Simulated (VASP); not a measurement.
ZnHg3:

```
CELL_PARAMETERS angstrom
0.00000 3.71000 3.71000
3.71000 0.00000 3.71000
3.71000 3.71000 0.00000
ATOMIC_POSITIONS crystal
Zn 0.00000 0.00000 0.00000
Hg 0.50000 0.50000 0.50000
Hg 0.25000 0.25000 0.25000
Hg 0.75000 0.75000 0.75000
```

- Program: VASP 6.6.1
- Task: relaxation of cell and atoms
- Functional: LDA
- Potentials or basis: VASP PAW LDA potentials, release 64 (Zn, Hg)
- Cutoff: 500 eV
- k mesh: 5 × 5 × 5
- Occupations: methfessel-paxton, width 0.05 eV
- Spin: no spin polarisation

At the start: pressure -5.2 GPa; volume 25.53 Å³/atom.

Problem. Where does the relaxation end?

Solution. Over 6 steps the energy falls by 98.4 meV/atom and the volume is 20.90 Å³/atom (-18.1 %); space group Fm-3m (No. 225, to 0.1 Å) before and after.

The path:
```
step  energy change (eV)  largest force (eV/Å)  pressure (GPa)  volume (Å³)
   1              0.0000                0.0000           -5.21       102.13
   2             -0.3302                0.0000           -2.94        90.33
   3             -0.3849                0.0000           -1.29        85.55
   4             -0.2647                0.0000            7.15        76.50
   5             -0.3933                0.0000           -0.27        83.99
   6             -0.3937                0.0000           -0.07        83.60
```

Final structure:
```
Zn Hg
1.0
     0.00000    3.47048    3.47048
     3.47048    0.00000    3.47048
     3.47048    3.47048    0.00000
Zn Hg
1 3
Direct
  0.00000 0.00000 0.00000
  0.50000 0.50000 0.50000
  0.25000 0.25000 0.25000
  0.75000 0.75000 0.75000
```

Caveat: the volume moved by over 15 % at a fixed basis, so the end points are rough.

Cost: the LDA cell relaxation behind this (4 atoms in its input) needed 2.3 min on one MPI rank of Intel Xeon Platinum 8259CL (Skylake/Cascade Lake). Launch command: `mpirun -np 1 vasp_std > vasp.out`. The host was shared with other jobs, which can slow a run.
